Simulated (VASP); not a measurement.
# MgSi4N2 (P6/mmm) in VASP: notebook

The runs below take MgSi4N2 through single point, with PBE.

All numbers are computed with VASP 6.6.1; they aren't measurements. Logs are shortened: lines on timing, memory, paths and dates and some standing lists are left out, and cuts for length are marked.

### 1 The cell of the first run

It takes space group P6/mmm (No. 191, hexagonal). Conventional cell: a = 4.720 Å, b = 4.720 Å, c = 6.221 Å, α = 90.00°, β = 90.00°, γ = 120.00°. Mg (site symmetry 6/mmm) has 12 Si at 3.10 Å and 12 N at 4.14 Å within 4.2 Å. Si (site symmetry 3m) has 1 N at 1.64 Å within 2.2 Å. Within 2.2 Å of N (site symmetry -6m2) lie 2 Si at 1.64 Å.

The cell was generated, and may not be a known phase.

### 2 Single point, PBE

File INCAR:

```
SYSTEM = MgSi4N2
ALGO     = Normal         ! electronic algorithm
EDIFF    = 1E-6           ! SCF threshold, eV
ENCUT    = 600            ! plane-wave cutoff, eV
GGA      = PE             ! functional
GGA_COMPAT= .FALSE.      
ISIF     = 2              ! what is computed and relaxed
ISMEAR   = 0              ! smearing method
LASPH    = .TRUE.         ! aspherical terms in the spheres
LCHARG   = .FALSE.        ! write CHGCAR
LREAL    = .FALSE.        ! projectors in reciprocal space
LWAVE    = .FALSE.        ! write WAVECAR
NBANDS   = 23             ! bands
NELM     = 120            ! most SCF steps
PREC     = Accurate       ! precision mode
SIGMA    = 0.2            ! smearing width, eV
```

File KPOINTS:

```
k-points
0
G
  5 5 2
  0 0 0
```

File POSCAR:

```
MgSi4N2
1.0
    4.7204715412      0.0000000000      0.0000000000
   -2.3602357706      4.0880482725      0.0000000000
    0.0000000000      0.0000000000      6.2209135155
Mg Si N
1 4 2
Direct
    0.0000000000      0.0000000000      0.0000000000
    0.3333333333      0.6666666667      0.2370774871
    0.3333333333      0.6666666667      0.7629225129
    0.6666666667      0.3333333333      0.7629225129
    0.6666666667      0.3333333333      0.2370774871
    0.3333333333      0.6666666667      0.5000000000
    0.6666666667      0.3333333333      0.5000000000
```

Potentials or basis: VASP PAW PBE potentials, release 64 (Mg, Si, N).

The run is started by

```
$ cat potpaw_PBE.64/Mg/POTCAR potpaw_PBE.64/Si/POTCAR potpaw_PBE.64/N/POTCAR > POTCAR
$ mpirun -np 1 vasp_std > vasp.out
```

OUTCAR:

```text
SYSTEM = MgSi4N2
   EDIFF = 1E-6
   ENCUT = 600
   GGA = PE
   ISIF = 2
   ISMEAR = 0
   LASPH = .TRUE.
   LREAL = .FALSE.
   NELM = 120
   PREC = Accurate

 ion  position               nearest neighbor table
   1  0.000  0.000  0.000-   2 3.10   3 3.10   4 3.10   5 3.10   2 3.10   3 3.10   4 3.10   5 3.10
                             4 3.10   5 3.10   2 3.10   3 3.10
   2  0.333  0.667  0.237-   6 1.64   5 2.73   5 2.73   5 2.73   3 2.95   1 3.10   1 3.10   1 3.10

   3  0.333  0.667  0.763-   6 1.64   4 2.73   4 2.73   4 2.73   2 2.95   1 3.10   1 3.10   1 3.10

   4  0.667  0.333  0.763-   7 1.64   3 2.73   3 2.73   3 2.73   5 2.95   1 3.10   1 3.10   1 3.10

   5  0.667  0.333  0.237-   7 1.64   2 2.73   2 2.73   2 2.73   4 2.95   1 3.10   1 3.10   1 3.10

   6  0.333  0.667  0.500-   2 1.64   3 1.64
   7  0.667  0.333  0.500-   4 1.64   5 1.64

  LATTYP: Found a hexagonal cell.
 ALAT       =     4.7204715412
 C/A-ratio  =     1.3178584938

  Lattice vectors:

 A1 = (   4.7204715412,   0.0000000000,   0.0000000000)
 A2 = (  -2.3602357706,   4.0880482725,   0.0000000000)
 A3 = (   0.0000000000,   0.0000000000,   6.2209135155)

Analysis of symmetry for initial positions (statically):
=====================================================================
 Subroutine PRICEL returns:
 Original cell was already a primitive cell.

 Routine SETGRP: Setting up the symmetry group for a
 hexagonal supercell.

 Subroutine GETGRP returns: Found 24 space group operations
 (whereof 24 operations were pure point group operations)
 out of a pool of 24 trial point group operations.

The static configuration has the point symmetry D_6h.

Analysis of symmetry for dynamics (positions and initial velocities):
=====================================================================
 Subroutine PRICEL returns:
 Original cell was already a primitive cell.

 Routine SETGRP: Setting up the symmetry group for a
 hexagonal supercell.

 Subroutine GETGRP returns: Found 24 space group operations
 (whereof 24 operations were pure point group operations)
 out of a pool of 24 trial point group operations.

The dynamic configuration has the point symmetry D_6h.

 Subroutine INISYM returns: Found 24 space group operations
 (whereof 24 operations are pure point group operations),
 and found     1 'primitive' translations

----------------------------------------------------------------------------------------

                                     Primitive cell

  volume of cell :     120.0482

  direct lattice vectors                    reciprocal lattice vectors
     4.720471541  0.000000000  0.000000000     0.211843243  0.122307753  0.000000000
    -2.360235771  4.088048273  0.000000000     0.000000000  0.244615507  0.000000000
     0.000000000  0.000000000  6.220913516     0.000000000  0.000000000  0.160748096

  length of vectors
     4.720471541  4.720471541  6.220913516     0.244615507  0.244615507  0.160748096

  position of ions in fractional coordinates (direct lattice)
     0.000000000  0.000000000  0.000000000
     0.333333333  0.666666667  0.237077487
     0.333333333  0.666666667  0.762922513
     0.666666667  0.333333333  0.762922513
     0.666666667  0.333333333  0.237077487
     0.333333333  0.666666667  0.500000000
     0.666666667  0.333333333  0.500000000

  ion indices of the primitive-cell ions
   primitive index   ion index
                 1           1
                 2           2
                 3           3
                 4           4
                 5           5
                 6           6
                 7           7

----------------------------------------------------------------------------------------

 KPOINTS: k-points

Automatic generation of k-mesh.
 Grid dimensions read from file:
 generate k-points for:    5    5    2

 Generating k-lattice:

  Cartesian coordinates                     Fractional coordinates (reciprocal lattice)
     0.042368649  0.024461551  0.000000000     0.200000000 -0.000000000  0.000000000
     0.000000000  0.048923101  0.000000000     0.000000000  0.200000000  0.000000000
     0.000000000  0.000000000  0.080374048     0.000000000  0.000000000  0.500000000

  Length of vectors
     0.048923101  0.048923101  0.080374048

  Shift w.r.t. Gamma in fractional coordinates (k-lattice)
     0.000000000  0.000000000  0.000000000

 Subroutine IBZKPT returns following result:
 ===========================================

 Found     10 irreducible k-points:

 Following reciprocal coordinates:
            Coordinates               Weight
  0.000000  0.000000  0.000000      1.000000
  0.200000  0.000000  0.000000      6.000000
  0.400000  0.000000  0.000000      6.000000
  0.200000  0.200000  0.000000      6.000000
  0.400000  0.200000  0.000000      6.000000
  0.000000  0.000000  0.500000      1.000000
  0.200000  0.000000  0.500000      6.000000
  0.400000  0.000000  0.500000      6.000000
  0.200000  0.200000  0.500000      6.000000
  0.400000  0.200000  0.500000      6.000000
   k-points           NKPTS =     10   k-points in BZ     NKDIM =     10   number of bands    NBANDS=     23
   number of dos      NEDOS =    301   number of ions     NIONS =      7
   total plane-waves  NPLWV =  80000
   dimension x,y,z NGX =    40 NGY =   40 NGZ =   50
   dimension x,y,z NGXF=    80 NGYF=   80 NGZF=  100
   ions per type =               1   4   2
   NGX,Y,Z   is equivalent  to a cutoff of  14.09, 14.09, 13.36 a.u.
   NGXF,Y,Z  is equivalent  to a cutoff of  28.17, 28.17, 26.72 a.u.
 SYSTEM =  MgSi4N2
   PREC   = accura    normal or accurate (medium, high low for compatibility)
   ISTART =      0    job   : 0-new  1-cont  2-samecut
   ICHARG =      2    charge: 1-file 2-atom 10-const
   ISPIN  =      1    spin polarized calculation?
   LNONCOLLINEAR =      F non collinear calculations
   LSORBIT =      F    spin-orbit coupling
   LASPH  =      T    aspherical Exc in radial PAW
   ENCUT  =  600.0 eV  44.10 Ry    6.64 a.u.   9.43  9.43 12.42*2*pi/ulx,y,z
   NELM   =    120;   NELMIN=  2; NELMDL= -5     # of ELM steps
   EDIFF  = 0.1E-05   stopping-criterion for ELM
   LREAL  =      F    real-space projection
   EDIFFG = 0.1E-04   stopping-criterion for IOM
   NSW    =      0    number of steps for IOM
   IBRION =     -1    ionic relax: 0-MD 1-quasi-New 2-CG
   NFREE  =      0    steps in history (QN), initial steepest desc. (CG)
   ISIF   =      2    stress and relaxation
   ISYM   =      2    0-nonsym 1-usesym 2-fastsym
   POTIM  = 0.5000    time-step for ionic-motion
   TEBEG  =    0.0;   TEEND  =   0.0 temperature during run
   PSTRESS=    0.0 pullay stress
   NELECT =      28.0000    total number of electrons
   NUPDOWN=      -1.0000    fix difference up-down
   EMIN   =  10.00;   EMAX   =-10.00  energy-range for DOS
   EFERMI =   0.00;   METHOD = LEGACY
   ISMEAR =     0;   SIGMA  =   0.20  broadening in eV -4-tet -1-fermi 0-gaus
   EFERMI_NEDOS =   21; number of points for ismear=-14 and -15
   IALGO  =     38    algorithm
   IMIX   =      4    mixing-type and parameters
     AMIX     =   0.40;   BMIX     =  1.00
     AMIX_MAG =   1.60;   BMIX_MAG =  1.00
  volume/ion in A,a.u.               =      17.15       115.73
  Fermi-wavevector in a.u.,A,eV,Ry     =   1.007726  1.904325 13.816866  1.015511
  Thomas-Fermi vector in A             =   2.140548
   LORBIT       =      0    0 simple, 1 ext, 2 COOP (PROOUT), +10 PAW based schemes
   GGA     = PE    functional components
   LHFCALC =     F    Hartree Fock is set to
   AEXX    =    0.0000 exact exchange contribution
   IVDW    =     0    specifies the selected vdW correction
   LEPSILON=     F    determine dielectric tensor
   LRPA    =     F    only Hartree local field effects (RPA)
 non-spin polarized calculation
 Gauss-broadening in eV      SIGMA  =   0.20
  energy-cutoff  :      600.00
  volume of cell :      120.05
 maximum number of plane-waves:      4033
 NGX is ok and might be reduce to    40

 number of electron      28.0000002 magnetization

 Free energy of the ion-electron system (eV)
  ---------------------------------------------------
  ext. energy  EPLUGINS =         0.00000000
  ---------------------------------------------------
  free energy    TOTEN  =       -37.79193393 eV

  energy without entropy =      -37.72438488  energy(sigma->0) =      -37.75815940

 E-fermi :   4.4283     XC(G=0):  -9.3897

 val. band max:        4.4148279531   @ k =   0.4000   0.2000   0.5000
 cond. band min:       4.4995442108   @ k =   0.0000   0.0000   0.0000
 fundamental gap:      0.0847162577
 Fermi energy:         4.4282878713

 k-point     1 :       0.0000    0.0000    0.0000
  band No.  band energies     occupation
      1     -11.2131      2.00000
      2      -9.4569      2.00000
      3      -5.2233      2.00000
      4      -4.4004      2.00000
      5      -2.1544      2.00000
      6       0.2240      2.00000
[... 15 lines left out ...]
     22       7.2666      0.00000
     23      10.3774      0.00000

 k-point     2 :       0.2000    0.0000    0.0000
  band No.  band energies     occupation
      1     -11.0831      2.00000
      2      -9.6285      2.00000
      3      -5.0116      2.00000
      4      -4.1243      2.00000
      5      -2.4842      2.00000
      6      -0.4239      2.00000
[... 15 lines left out ...]
     22       9.1819      0.00000
     23      11.5808      0.00000

 k-point     3 :       0.4000    0.0000    0.0000
  band No.  band energies     occupation
      1     -10.7694      2.00000
      2     -10.0073      2.00000
      3      -4.4836      2.00000
      4      -3.3619      2.00000
      5      -3.1973      2.00000
      6      -1.8099      2.00000
[... 15 lines left out ...]
     22      10.0860      0.00000
     23      11.0348      0.00000

 k-point     4 :       0.2000    0.2000    0.0000
  band No.  band energies     occupation
      1     -10.8496      2.00000
      2      -9.9143      2.00000
      3      -4.6243      2.00000
      4      -3.5942      2.00000
      5      -3.0143      2.00000
      6      -1.2622      2.00000
[... 15 lines left out ...]
     22      10.7202      0.00000
     23      10.8765      0.00000

 k-point     5 :       0.4000    0.2000    0.0000
  band No.  band energies     occupation
      1     -10.5734      2.00000
      2     -10.2217      2.00000
      3      -4.1511      2.00000
      4      -3.5676      2.00000
      5      -2.8426      2.00000
      6      -2.2184      2.00000
[... 15 lines left out ...]
     22      10.0313      0.00000
     23      10.8613      0.00000

 k-point     6 :       0.0000    0.0000    0.5000
  band No.  band energies     occupation
      1     -11.1734      2.00000
      2      -9.4497      2.00000
      3      -6.2360      2.00000
      4      -2.3366      2.00000
      5      -1.4255      2.00000
      6      -1.4087      2.00000
[... 15 lines left out ...]
     22       8.5733      0.00000
     23       9.0884      0.00000

 k-point     7 :       0.2000    0.0000    0.5000
  band No.  band energies     occupation
      1     -11.0467      2.00000
      2      -9.6190      2.00000
      3      -5.9776      2.00000
      4      -2.7843      2.00000
      5      -1.2679      2.00000
      6      -1.1917      2.00000
[... 15 lines left out ...]
     22       9.1965      0.00000
     23      10.6111      0.00000

 k-point     8 :       0.4000    0.0000    0.5000
  band No.  band energies     occupation
      1     -10.7410      2.00000
      2      -9.9919      2.00000
      3      -5.3135      2.00000
      4      -3.7529      2.00000
      5      -0.8237      2.00000
      6      -0.6295      2.00000
[... 15 lines left out ...]
     22      10.6769      0.00000
     23      10.9969      0.00000

 k-point     9 :       0.2000    0.2000    0.5000
  band No.  band energies     occupation
      1     -10.8191      2.00000
      2      -9.9007      2.00000
      3      -5.4982      2.00000
      4      -3.4831      2.00000
      5      -0.9738      2.00000
      6      -0.8218      2.00000
[... 15 lines left out ...]
     22      10.8038      0.00000
     23      11.2107      0.00000

 k-point    10 :       0.4000    0.2000    0.5000
  band No.  band energies     occupation
      1     -10.5491      2.00000
      2     -10.2030      2.00000
      3      -4.8942      2.00000
      4      -4.2033      2.00000
      5      -0.5869      2.00000
      6      -0.4795      2.00000
[... 15 lines left out ...]
     22      10.0636      0.00000
     23      10.6780      0.00000

------------------------ aborting loop because EDIFF is reached ----------------------------------------

  FORCE on cell =-STRESS in cart. coord.  units (eV):
  Direction    XX          YY          ZZ          XY          YZ          ZX
  --------------------------------------------------------------------------------------
  -------------------------------------------------------------------------------------
  Total       -0.1012349     -0.1012349      0.0474358      0.0000000      0.0000000      0.0000000
  in kB       -1.3510927     -1.3510927      0.6330842      0.0000000      0.0000000      0.0000000
  external PRESSURE =      -0.6897004 kB  Pullay stress =       0.0000000 kB

 VOLUME and BASIS-vectors are now :
 -----------------------------------------------------------------------------
  energy-cutoff  :      600.00
  volume of cell :      120.05
      direct lattice vectors                 reciprocal lattice vectors
     4.720471541  0.000000000  0.000000000     0.211843243  0.122307753  0.000000000
    -2.360235771  4.088048273  0.000000000     0.000000000  0.244615507  0.000000000
     0.000000000  0.000000000  6.220913516     0.000000000  0.000000000  0.160748096

 POSITION                                       TOTAL-FORCE (eV/Angst)
 -----------------------------------------------------------------------------------
      0.00000      0.00000      0.00000         0.000000      0.000000      0.000000
     -0.00000      2.72537      1.47484         0.000000     -0.000000     -0.060013
     -0.00000      2.72537      4.74607        -0.000000     -0.000000      0.060013
      2.36024      1.36268      4.74607        -0.000000      0.000000      0.060013
      2.36024      1.36268      1.47484        -0.000000      0.000000     -0.060013
     -0.00000      2.72537      3.11046        -0.000000      0.000000     -0.000000
      2.36024      1.36268      3.11046         0.000000      0.000000      0.000000
 -----------------------------------------------------------------------------------
    total drift:                                0.000000     -0.000000      0.000000

  FREE ENERGIE OF THE ION-ELECTRON SYSTEM (eV)
  ---------------------------------------------------
  free  energy   TOTEN  =       -37.7919339267 eV

  energy  without entropy=      -37.7243848784  energy(sigma->0) =      -37.75815940
```

It took 47 s on 1 thread of Intel Xeon 8481C, shared host; peak memory 0.27 GiB.

What came out:

* Free energy: -37.7919 eV
* Pressure: -0.1 GPa
* Largest force: 0.060 eV/Å
* Band gap on the k mesh: zero (bands 14 and 15 overlap by 0.87 eV)

Forces in eV/Å, atoms in the order of the input:
```
Mg   0.000  0.000  0.000
Si   0.000  0.000 -0.060
Si   0.000  0.000  0.060
Si   0.000  0.000  0.060
Si   0.000  0.000 -0.060
N    0.000  0.000  0.000
N    0.000  0.000  0.000
```

Caveat: the k points lie up to 0.51 Å⁻¹ apart, too coarse for converged energies and pressures of a metal.

### 3 Single point, PBE

This run uses another cell than the first one, of 24.53 Å³/atom.

File INCAR:

```
  PREC = Accurate
  ENCUT = 600
  EDIFF = 1E-6
  ISMEAR = 0
  SIGMA = 0.2
  LREAL = F
  LASPH = T
  NELM = 120
  ALGO = Normal
  ISIF = 2
  LWAVE = F
  LCHARG = T
  GGA = PE
  LELF = T
  LVHAR = T
  NBANDS = 23
  GGA_COMPAT = F
```

File KPOINTS:

```
Automatic mesh
0
Gamma
  4 4 3
```

File POSCAR:

```
MgSi4N2
1.0
    5.2555242850      0.0000000000      0.0000000000
   -2.6277621425      4.5514175410      0.0000000000
    0.0000000000      0.0000000000      7.1780289389
Mg Si N
1 4 2
Direct
    0.0000000000      0.0000000000      0.0000000000
    0.5000000000      0.0000000000      0.0000000000
    0.0000000000      0.5000000000      0.0000000000
    0.5000000000      0.5000000000      0.0000000000
    0.0000000000      0.0000000000      0.5000000000
    0.0000000000      0.0000000000      0.2774263905
    0.0000000000      0.0000000000      0.7225736095
```

Potentials or basis: VASP PAW PBE potentials, release 64 (Mg, Si, N).

The run is started by

```
$ cat potpaw_PBE.64/Mg/POTCAR potpaw_PBE.64/Si/POTCAR potpaw_PBE.64/N/POTCAR > POTCAR
$ mpirun -np 1 vasp_std > vasp.out
```

Run time: 45 s. Hardware: 1 thread of Intel Xeon 8481C, shared host; peak memory 0.32 GiB.

The run converged. Its results:

```
Free energy            : -34.1838 eV
Pressure               : 0.3 GPa
Largest force          : 0.003 eV/Å
Band gap on the k mesh : zero (bands 14 and 15 overlap by 1.71 eV)
```

Forces in eV/Å, atoms in the order of the input:
```
Mg   0.000  0.000  0.000
Si   0.000  0.000  0.000
Si   0.000  0.000  0.000
Si   0.000  0.000  0.000
Si   0.000  0.000  0.000
N    0.000  0.000 -0.003
N    0.000  0.000  0.003
```

Stress tensor (GPa, compression positive):
```
0.15 0.00 0.00
0.00 0.15 0.00
0.00 0.00 0.49
```

Levels at points of the mesh, in eV from the Fermi level:
```csv
k point,band 11,band 12,band 13,band 14,band 15,band 16,band 17,band 18
"(0.00, 0.00, 0.00)",-1.40,-1.40,-1.30,-1.20,-1.20,1.36,2.56,2.56
"(0.50, 0.00, 0.00)",-1.98,-1.38,0.25,0.51,0.69,1.44,1.69,2.38
```

The gap in the log of VASP goes by the Fermi energy; the results here count the filled bands.